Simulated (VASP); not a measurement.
# I (Cmce) in VASP: a series of runs

The runs below take I through single point, with LDA, PBE+D4.

Program: VASP 6.6.1. These are calculated values, not measurements. Logs are shortened: lines on timing, memory, paths and dates and some standing lists are left out, and cuts for length are marked.

**1. The cell of the first run**

It takes space group Cmce (No. 64, orthorhombic). Conventional cell: a = 7.142 Å, b = 4.336 Å, c = 9.554 Å, α = 90.00°, β = 90.00°, γ = 90.00°. Within 3.7 Å of I (site symmetry m) lie 4 I at 2.80 to 3.66 Å.

**2. Single point, LDA**

File INCAR:

```
SYSTEM = I
PREC = Accurate ; ENCUT = 520
EDIFF = 1E-6 ; ISMEAR = 0
SIGMA = 0.01 ; LREAL = .False.
LASPH = .True. ; NELM = 80
ALGO = Normal ; ISIF = 2
LWAVE = .False. ; LCHARG = .False.
NBANDS = 22
```

File KPOINTS:

```
regular mesh
0
Gamma
  6 6 2
  0 0 0
```

File POSCAR:

```
I
1.0
    4.1744503141      0.1543341905      0.0000000000
    1.7890149659      3.7748218394      0.0000000000
    0.0000000000      0.0000000000      9.5539938414
I
4
Direct
    0.8242358089      0.1757641911      0.8770489112
    0.3242358089      0.6757641911      0.6229510888
    0.1757641911      0.8242358089      0.1229510888
    0.6757641911      0.3242358089      0.3770489112
```

Potentials or basis: VASP PAW LDA potentials, release 64 (I).

Run with:

```console
cat potpaw_LDA.64/I/POTCAR > POTCAR
mpirun -np 1 vasp_std > vasp.out
```

OUTCAR:

```text
SYSTEM = I
   PREC = Accurate
   ENCUT = 520
   EDIFF = 1E-6
   ISMEAR = 0
   LREAL = .False.
   LASPH = .True.
   NELM = 80
   ISIF = 2

 ion  position               nearest neighbor table
   1  0.824  0.176  0.877-   3 2.80   2 3.25   2 3.25
   2  0.324  0.676  0.623-   4 2.80   1 3.25   1 3.25
   3  0.176  0.824  0.123-   1 2.80   4 3.25   4 3.25
   4  0.676  0.324  0.377-   2 2.80   3 3.25   3 3.25

  LATTYP: Found a base centered orthorhombic cell.
 ALAT       =     4.3356928646
 B/A-ratio  =     1.6471442132
 C/A-ratio  =     2.2035679509

  Lattice vectors:

 A1 = (  -1.7890149659,  -3.7748218394,   0.0000000000)
 A2 = (   4.1744503141,   0.1543341905,   0.0000000000)
 A3 = (   0.0000000000,   0.0000000000,   9.5539938414)

Analysis of symmetry for initial positions (statically):
=====================================================================
 Subroutine PRICEL returns:
 Original cell was already a primitive cell.

 Routine SETGRP: Setting up the symmetry group for a
 base centered orthorhombic supercell.

 Subroutine GETGRP returns: Found  8 space group operations
 (whereof  4 operations were pure point group operations)
 out of a pool of  8 trial point group operations.

The static configuration has the point symmetry C_2h.
 The point group associated with its full space group is D_2h.

Analysis of symmetry for dynamics (positions and initial velocities):
=====================================================================
 Subroutine PRICEL returns:
 Original cell was already a primitive cell.

 Routine SETGRP: Setting up the symmetry group for a
 base centered orthorhombic supercell.

 Subroutine GETGRP returns: Found  8 space group operations
 (whereof  4 operations were pure point group operations)
 out of a pool of  8 trial point group operations.

The dynamic configuration has the point symmetry C_2h.
 The point group associated with its full space group is D_2h.

 Subroutine INISYM returns: Found  8 space group operations
 (whereof  4 operations are pure point group operations),
 and found     1 'primitive' translations

----------------------------------------------------------------------------------------

                                     Primitive cell

  volume of cell :     147.9121

  direct lattice vectors                    reciprocal lattice vectors
     4.174450314  0.154334190  0.000000000     0.243824763 -0.115556752  0.000000000
     1.789014966  3.774821839  0.000000000    -0.009968814  0.269637721  0.000000000
     0.000000000  0.000000000  9.553993841     0.000000000  0.000000000  0.104668269

  length of vectors
     4.177302295  4.177302295  9.553993841     0.269821937  0.269821937  0.104668269

  position of ions in fractional coordinates (direct lattice)
     0.824235809  0.175764191  0.877048911
     0.324235809  0.675764191  0.622951089
     0.175764191  0.824235809  0.122951089
     0.675764191  0.324235809  0.377048911

  ion indices of the primitive-cell ions
   primitive index   ion index
                 1           1
                 2           2
                 3           3
                 4           4

----------------------------------------------------------------------------------------

 KPOINTS: regular mesh

Automatic generation of k-mesh.
 Grid dimensions read from file:
 generate k-points for:    6    6    2

 Generating k-lattice:

  Cartesian coordinates                     Fractional coordinates (reciprocal lattice)
     0.040637460 -0.019259459  0.000000000     0.166666667  0.000000000  0.000000000
    -0.001661469  0.044939620  0.000000000     0.000000000  0.166666667  0.000000000
     0.000000000  0.000000000  0.052334135     0.000000000  0.000000000  0.500000000

  Length of vectors
     0.044970323  0.044970323  0.052334135

  Shift w.r.t. Gamma in fractional coordinates (k-lattice)
     0.000000000  0.000000000  0.000000000

 Subroutine IBZKPT returns following result:
 ===========================================

 Found     26 irreducible k-points:

 Following reciprocal coordinates:
            Coordinates               Weight
  0.000000  0.000000  0.000000      1.000000
  0.166667  0.000000  0.000000      4.000000
  0.333333  0.000000  0.000000      4.000000
  0.500000 -0.000000  0.000000      2.000000
  0.166667  0.166667  0.000000      2.000000
  0.333333  0.166667  0.000000      4.000000
[... 16 lines left out ...]
  0.333333  0.333333  0.500000      2.000000
  0.500000  0.333333  0.500000      4.000000
 [... further k-points ...]
   k-points           NKPTS =     26   k-points in BZ     NKDIM =     26   number of bands    NBANDS=     22
   number of dos      NEDOS =    301   number of ions     NIONS =      4
   total plane-waves  NPLWV =  73728
   dimension x,y,z NGX =    32 NGY =   32 NGZ =   72
   dimension x,y,z NGXF=    64 NGYF=   64 NGZF=  144
   ions per type =               4
   NGX,Y,Z   is equivalent  to a cutoff of  12.74, 12.74, 12.53 a.u.
   NGXF,Y,Z  is equivalent  to a cutoff of  25.47, 25.47, 25.06 a.u.
 SYSTEM =  I
   PREC   = accura    normal or accurate (medium, high low for compatibility)
   ISTART =      0    job   : 0-new  1-cont  2-samecut
   ICHARG =      2    charge: 1-file 2-atom 10-const
   ISPIN  =      1    spin polarized calculation?
   LNONCOLLINEAR =      F non collinear calculations
   LSORBIT =      F    spin-orbit coupling
   LASPH  =      T    aspherical Exc in radial PAW
   ENCUT  =  520.0 eV  38.22 Ry    6.18 a.u.   7.77  7.77 17.76*2*pi/ulx,y,z
   NELM   =     80;   NELMIN=  2; NELMDL= -5     # of ELM steps
   EDIFF  = 0.1E-05   stopping-criterion for ELM
   LREAL  =      F    real-space projection
   EDIFFG = 0.1E-04   stopping-criterion for IOM
   NSW    =      0    number of steps for IOM
   IBRION =     -1    ionic relax: 0-MD 1-quasi-New 2-CG
   NFREE  =      0    steps in history (QN), initial steepest desc. (CG)
   ISIF   =      2    stress and relaxation
   ISYM   =      2    0-nonsym 1-usesym 2-fastsym
   POTIM  = 0.5000    time-step for ionic-motion
   TEBEG  =    0.0;   TEEND  =   0.0 temperature during run
   PSTRESS=    0.0 pullay stress
   NELECT =      28.0000    total number of electrons
   NUPDOWN=      -1.0000    fix difference up-down
   EMIN   =  10.00;   EMAX   =-10.00  energy-range for DOS
   EFERMI =   0.00;   METHOD = LEGACY
   ISMEAR =     0;   SIGMA  =   0.01  broadening in eV -4-tet -1-fermi 0-gaus
   EFERMI_NEDOS =   21; number of points for ismear=-14 and -15
   IALGO  =     38    algorithm
   IMIX   =      4    mixing-type and parameters
     AMIX     =   0.40;   BMIX     =  1.00
     AMIX_MAG =   1.60;   BMIX_MAG =  1.00
  volume/ion in A,a.u.               =      36.98       249.54
  Fermi-wavevector in a.u.,A,eV,Ry     =   0.939997  1.776336 12.022022  0.883594
  Thomas-Fermi vector in A             =   2.067364
   LORBIT       =      0    0 simple, 1 ext, 2 COOP (PROOUT), +10 PAW based schemes
   GGA     = CA    functional components
   LHFCALC =     F    Hartree Fock is set to
   AEXX    =    0.0000 exact exchange contribution
   IVDW    =     0    specifies the selected vdW correction
   LEPSILON=     F    determine dielectric tensor
   LRPA    =     F    only Hartree local field effects (RPA)
 non-spin polarized calculation
 Gauss-broadening in eV      SIGMA  =   0.01
  energy-cutoff  :      520.00
  volume of cell :      147.91
 maximum number of plane-waves:      4004
   NGX = 15   NGY = 15   NGZ = 35

 number of electron      27.9999998 magnetization

 Free energy of the ion-electron system (eV)
  ---------------------------------------------------
  ext. energy  EPLUGINS =         0.00000000
  ---------------------------------------------------
  free energy    TOTEN  =        -8.08633839 eV

  energy without entropy =       -8.08633839  energy(sigma->0) =       -8.08633839

 E-fermi :   4.0424     XC(G=0):  -9.0105

 val. band max:        3.9706455991   @ k =   0.0000   0.0000   0.0000
 cond. band min:       4.7440608681   @ k =   0.5000   0.3333   0.0000
 fundamental gap:      0.7734152690
 Fermi energy:         4.0423719469

 k-point     1 :       0.0000    0.0000    0.0000
  band No.  band energies     occupation
      1     -10.1148      2.00000
      2      -9.1816      2.00000
      3      -8.5348      2.00000
      4      -6.8488      2.00000
      5      -1.0786      2.00000
      6       0.8283      2.00000
[... 14 lines left out ...]
     21      10.7484      0.00000
     22      11.6371      0.00000

 k-point     2 :       0.1667    0.0000    0.0000
  band No.  band energies     occupation
      1      -9.9610      2.00000
      2      -9.1117      2.00000
      3      -8.4188      2.00000
      4      -6.9755      2.00000
      5      -1.0103      2.00000
      6       0.3772      2.00000
[... 14 lines left out ...]
     21      10.8895      0.00000
     22      11.1395      0.00000

 k-point     3 :       0.3333    0.0000    0.0000
  band No.  band energies     occupation
      1      -9.5612      2.00000
      2      -9.0072      2.00000
      3      -8.1260      2.00000
      4      -7.3307      2.00000
      5      -1.1458      2.00000
      6      -0.7349      2.00000
[... 14 lines left out ...]
     21      11.4161      0.00000
     22      12.5899      0.00000
[... 476 lines left out ...]
 k-point    23 :       0.3333    0.3333    0.5000
  band No.  band energies     occupation
      1      -9.5000      2.00000
      2      -9.5000      2.00000
      3      -7.3897      2.00000
      4      -7.3897      2.00000
      5      -0.1598      2.00000
      6      -0.1598      2.00000
[... 14 lines left out ...]
     21      11.6152      0.00000
     22      11.6152      0.00000

 k-point    24 :       0.5000    0.3333    0.5000
  band No.  band energies     occupation
      1      -9.3359      2.00000
      2      -9.3359      2.00000
      3      -7.4222      2.00000
      4      -7.4222      2.00000
      5      -0.4967      2.00000
      6      -0.4967      2.00000
[... 14 lines left out ...]
     21      11.3495      0.00000
     22      11.3495      0.00000

 [... further k-points ...]

------------------------ aborting loop because EDIFF is reached ----------------------------------------

  FORCE on cell =-STRESS in cart. coord.  units (eV):
  Direction    XX          YY          ZZ          XY          YZ          ZX
  --------------------------------------------------------------------------------------
  -------------------------------------------------------------------------------------
  Total       -0.0167610     -0.0187662      0.0129120      0.0023346      0.0000000     -0.0000000
  in kB       -0.1815549     -0.2032748      0.1398627      0.0252887      0.0000000     -0.0000000
  external PRESSURE =      -0.0816556 kB  Pullay stress =       0.0000000 kB

 VOLUME and BASIS-vectors are now :
 -----------------------------------------------------------------------------
  energy-cutoff  :      520.00
  volume of cell :      147.91
      direct lattice vectors                 reciprocal lattice vectors
     4.174450314  0.154334190  0.000000000     0.243824763 -0.115556752  0.000000000
     1.789014966  3.774821839  0.000000000    -0.009968814  0.269637721  0.000000000
     0.000000000  0.000000000  9.553993841     0.000000000  0.000000000  0.104668269

 POSITION                                       TOTAL-FORCE (eV/Angst)
 -----------------------------------------------------------------------------------
      3.75518      0.79069      8.37932         0.000795     -0.001206      0.001745
      2.56246      2.60093      5.95167         0.000795     -0.001206     -0.001745
      2.20829      3.13847      1.17467        -0.000795      0.001206     -0.001745
      3.40101      1.32823      3.60232        -0.000795      0.001206      0.001745
 -----------------------------------------------------------------------------------
    total drift:                                0.000000     -0.000000     -0.000000

  FREE ENERGIE OF THE ION-ELECTRON SYSTEM (eV)
  ---------------------------------------------------
  free  energy   TOTEN  =        -8.0863383947 eV

  energy  without entropy=       -8.0863383947  energy(sigma->0) =       -8.08633839
```

Wall time 89 s (1 thread of Oxide Virtual Turin-like, shared host); peak memory 0.2 GiB.

Results:

```
Free energy            : -8.0863 eV
Pressure               : 0.0 GPa
Band gap on the k mesh : 0.77 eV (least direct gap 1.04 eV)
```

Forces in eV/Å, atoms in the order of the input:
```
I    0.001 -0.001  0.002
I    0.001 -0.001 -0.002
I   -0.001  0.001 -0.002
I   -0.001  0.001  0.002
```

Caveat: spin-orbit coupling is left out, which moves the levels of the heavy elements. A k mesh can miss the band edges.

**3. Single point, PBE+D4**

This run uses another cell than the first one, of 39.40 Å³/atom.

File INCAR:

```
SYSTEM = I
PREC = Accurate ; ENCUT = 520
EDIFF = 1E-6 ; ISMEAR = 0
SIGMA = 0.01 ; LREAL = .FALSE.
LASPH = .TRUE. ; NELM = 60
ALGO = Normal ; ISIF = 2
LWAVE = .FALSE. ; LCHARG = .FALSE.
GGA = PE ; IVDW = 13
NBANDS = 22
```

File KPOINTS:

```
regular mesh
0
G
  6 6 2
  0 0 0
```

File POSCAR:

```
I
1.0
    4.2721964695      0.1246216373      0.0000000000
    1.8002832273      3.8763608615      0.0000000000
    0.0000000000      0.0000000000      9.6483169244
I
4
Direct
    0.8298440188      0.1701559812      0.8776619162
    0.3298440188      0.6701559812      0.6223380838
    0.1701559812      0.8298440188      0.1223380838
    0.6701559812      0.3298440188      0.3776619162
```

Potentials or basis: VASP PAW PBE potentials, release 64 (I).

Run with:

```console
cat potpaw_PBE.64/I/POTCAR > POTCAR
mpirun -np 1 vasp_std > vasp.out
```

OUTCAR:

```text
SYSTEM = I
   PREC = Accurate
   ENCUT = 520
   EDIFF = 1E-6
   ISMEAR = 0
   LREAL = .FALSE.
   LASPH = .TRUE.
   NELM = 60
   ISIF = 2
   GGA = PE
   IVDW = 13

 ion  position               nearest neighbor table
   1  0.830  0.170  0.878-   3 2.81   2 3.33   2 3.33
   2  0.330  0.670  0.622-   4 2.81   1 3.33   1 3.33
   3  0.170  0.830  0.122-   1 2.81   4 3.33   4 3.33
   4  0.670  0.330  0.378-   2 2.81   3 3.33   3 3.33

  LATTYP: Found a base centered orthorhombic cell.
 ALAT       =     4.4928723867
 B/A-ratio  =     1.6185772342
 C/A-ratio  =     2.1474718385

  Lattice vectors:

 A1 = (  -1.8002832273,  -3.8763608615,   0.0000000000)
 A2 = (   4.2721964695,   0.1246216373,   0.0000000000)
 A3 = (   0.0000000000,   0.0000000000,   9.6483169244)

Analysis of symmetry for initial positions (statically):
=====================================================================
 Subroutine PRICEL returns:
 Original cell was already a primitive cell.

 Routine SETGRP: Setting up the symmetry group for a
 base centered orthorhombic supercell.

[... 169 lines left out ...]

  energy without entropy =       -5.92745309  energy(sigma->0) =       -5.92745309

 E-fermi :   3.4820     XC(G=0):  -8.3980

 val. band max:        3.3804643749   @ k =   0.5000   0.0000   0.5000
 cond. band min:       4.2851887408   @ k =   0.5000   0.3333   0.0000
 fundamental gap:      0.9047243659
 Fermi energy:         3.4820476721

 k-point     1 :       0.0000    0.0000    0.0000
  band No.  band energies     occupation
      1     -10.3178      2.00000
      2      -9.5115      2.00000
      3      -8.7618      2.00000
      4      -7.3367      2.00000
      5      -1.3018      2.00000
      6       0.3219      2.00000
[... 589 lines left out ...]
     21      10.8486      0.00000
     22      10.8486      0.00000

 [... further k-points ...]

------------------------ aborting loop because EDIFF is reached ----------------------------------------

  DFT-D4 for vdW energy calculation

  Edisp (eV):   -1.45738

  FORCE on cell =-STRESS in cart. coord.  units (eV):
  Direction    XX          YY          ZZ          XY          YZ          ZX
  --------------------------------------------------------------------------------------
  -------------------------------------------------------------------------------------
  Total       0.01165    -0.01391    -0.05946     0.02976     0.00000     0.00000
  in kB       0.11843    -0.14142    -0.60444     0.30255     0.00000     0.00000
  external pressure =       -0.21 kB  Pullay stress =        0.00 kB

 VOLUME and BASIS-vectors are now :
 -----------------------------------------------------------------------------
  energy-cutoff  :      520.00
  volume of cell :      157.62
      direct lattice vectors                 reciprocal lattice vectors
     4.272196469  0.124621637  0.000000000     0.237286266 -0.110201939  0.000000000
     1.800283227  3.876360861  0.000000000    -0.007628547  0.261516815  0.000000000
     0.000000000  0.000000000  9.648316924     0.000000000  0.000000000  0.103645020

 POSITION                                       TOTAL-FORCE (eV/Angst)
 -----------------------------------------------------------------------------------
      3.85159      0.76300      8.46796         0.004771     -0.007241      0.009015
      2.61563      2.63887      6.00452         0.004771     -0.007241     -0.009015
      2.22089      3.23798      1.18036        -0.004771      0.007241     -0.009015
      3.45685      1.36211      3.64380        -0.004771      0.007241      0.009015
 -----------------------------------------------------------------------------------
    total drift:                                0.000000      0.000000     -0.000000

  FREE ENERGIE OF THE ION-ELECTRON SYSTEM (eV)
  ---------------------------------------------------
  free  energy   TOTEN  =        -7.3848308912 eV

  energy  without entropy=       -7.3848308912  energy(sigma->0) =       -7.38483089
```

stdout:

```text
POSCAR found type information on POSCAR I
 POSCAR found :  1 types and       4 ions
 scaLAPACK will be used
 LDA part: xc-table for (Slater+PW92), standard interpolation
 POSCAR, INCAR and KPOINTS ok, starting setup
 FFT: planning ... GRIDC
 FFT: planning ... GRID_SOFT
 FFT: planning ... GRID
 WAVECAR not read
 entering main loop
```

Run time: 1.9 min. Hardware: 1 thread of Oxide Virtual Turin-like, shared host; peak memory 0.23 GiB.

What came out:

- Free energy: -7.3848 eV
- Pressure: 0.0 GPa
- Largest force: 0.013 eV/Å
- Band gap on the k mesh: 0.90 eV (least direct gap 1.17 eV)
- Dispersion energy per atom: -0.364 eV

Forces in eV/Å, atoms in the order of the input:
```
I    0.005 -0.007  0.009
I    0.005 -0.007 -0.009
I   -0.005  0.007 -0.009
I   -0.005  0.007  0.009
```

Caveat: spin-orbit coupling is left out, which moves the levels of the heavy elements. A k mesh can miss the band edges.
